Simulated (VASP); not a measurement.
Wanted: the native input for a VASP 6.6.1 run.

| Quantity | Value |
| --- | --- |
| Task | single point |
| Functional | PBE |
| Potentials or basis | VASP PAW PBE potentials, release 64 (Zr_sv, O) |
| Cutoff | 600 eV |
| k mesh | 6 × 6 × 2 |
| Occupations | gaussian, width 0.02 eV |
| Spin | no spin polarisation |
| Dipole correction | no |
| Further INCAR settings | ALGO = Normal; EDIFF = 1e-06; NBANDS = 60 |

The structure of ZrO2 lies in POSCAR:

```
ZrO2
1.0
    3.9707306180      0.0000000000      0.0000000000
    0.0000000000      3.9707306180      0.0000000000
    0.0000000000      0.0000000000     10.5990034678
Zr O
4 8
Direct
    0.0000000000      0.0000000000      0.0000000000
    0.0000000000      0.5000000000      0.2500000000
    0.5000000000      0.5000000000      0.5000000000
    0.5000000000      0.0000000000      0.7500000000
    0.5000000000      0.5000000000      0.2977699370
    0.0000000000      0.0000000000      0.2022300630
    0.0000000000      0.5000000000      0.4522300630
    0.0000000000      0.5000000000      0.0477699370
    0.0000000000      0.0000000000      0.7977699370
    0.5000000000      0.5000000000      0.7022300630
    0.5000000000      0.0000000000      0.9522300630
    0.5000000000      0.0000000000      0.5477699370
```

This cell differs from its parent crystal: equal strain along all axes, cell held: -1.5 %, then relaxed in part.

The input as run:

INCAR

```
  PREC = Accurate
  ENCUT = 600
  EDIFF = 1E-6
  ISMEAR = 0
  SIGMA = 0.02
  LREAL = F
  LASPH = T
  NELM = 120
  ALGO = Normal
  ISIF = 2
  LWAVE = F
  LCHARG = F
  GGA = PE
  NBANDS = 60
  GGA_COMPAT = F
```

KPOINTS

```
Automatic mesh
0
Gamma
  6 6 2
```

Potentials or basis: VASP PAW PBE potentials, release 64 (Zr_sv, O).

Command:

```bash
$ cat potpaw_PBE.64/Zr_sv/POTCAR potpaw_PBE.64/O/POTCAR > POTCAR
$ mpirun -np 1 vasp_std > vasp.out
```

Results of the run:

* Pressure: 8.8 GPa
* Band gap on the k mesh: 4.03 eV

Caveat: the cell differs from its parent crystal (equal strain along all axes, cell held: -1.5 %, then relaxed in part); the cell stands under pressure.

It took 4.2 min on 1 thread of Oxide Virtual Turin-like Processor (shared host), peak memory 0.35 GiB.
